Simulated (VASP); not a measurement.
A run of VASP 6.6.1:

File INCAR:

```
PREC     = Accurate       # precision mode
ENCUT    = 520            # plane-wave cutoff, eV
EDIFF    = 1E-8           # SCF threshold, eV
ISMEAR   = -1             # smearing method
SIGMA    = 0.08           # smearing width, eV
LREAL    = F              # projectors in reciprocal space
LASPH    = T              # aspherical terms in the spheres
NELM     = 150            # most SCF steps
ALGO     = Normal         # electronic algorithm
ISIF     = 2              # what is computed and relaxed
LWAVE    = F              # write WAVECAR
LCHARG   = F              # write CHGCAR
ISPIN    = 2              # spin polarisation
MAGMOM   = 3 0            # initial moments
LORBIT   = 11             # projections on sites
LMAXMIX  = 4              # l up to which the mixer works
GGA      = PE             # functional
LEFG     = T            
NBANDS   = 18             # bands
```

KPOINTS

```
regular mesh
0
Gamma
  16 16 16
```

The input POSCAR:

```
FeO
1.0
    0.0000000000      2.1331878732      2.1331878732
    2.1331878732      0.0000000000      2.1331878732
    2.1331878732      2.1331878732      0.0000000000
Fe O
1 1
Direct
    0.0000000000      0.0000000000      0.0000000000
    0.5000000000      0.5000000000      0.5000000000
```

Potentials or basis: VASP PAW PBE potentials, release 64 (Fe, O).

The run is started by

```bash
$ cat potpaw_PBE.64/Fe/POTCAR potpaw_PBE.64/O/POTCAR > POTCAR
$ mpirun -np 1 vasp_std > vasp.out
```

Hardware: 1 thread of Intel(R) Xeon(R) Platinum 8375C CPU @ 2.90GHz (Ice Lake), with other jobs on the host.

**Question.** Estimate the wall time of this run.

**Answer.** Wall time 98 s on 1 thread of Intel(R) Xeon(R) Platinum 8375C CPU @ 2.90GHz (Ice Lake), with other jobs on the host, peak memory 0.2 GiB. Counts: scf iterations 17, k points 145.
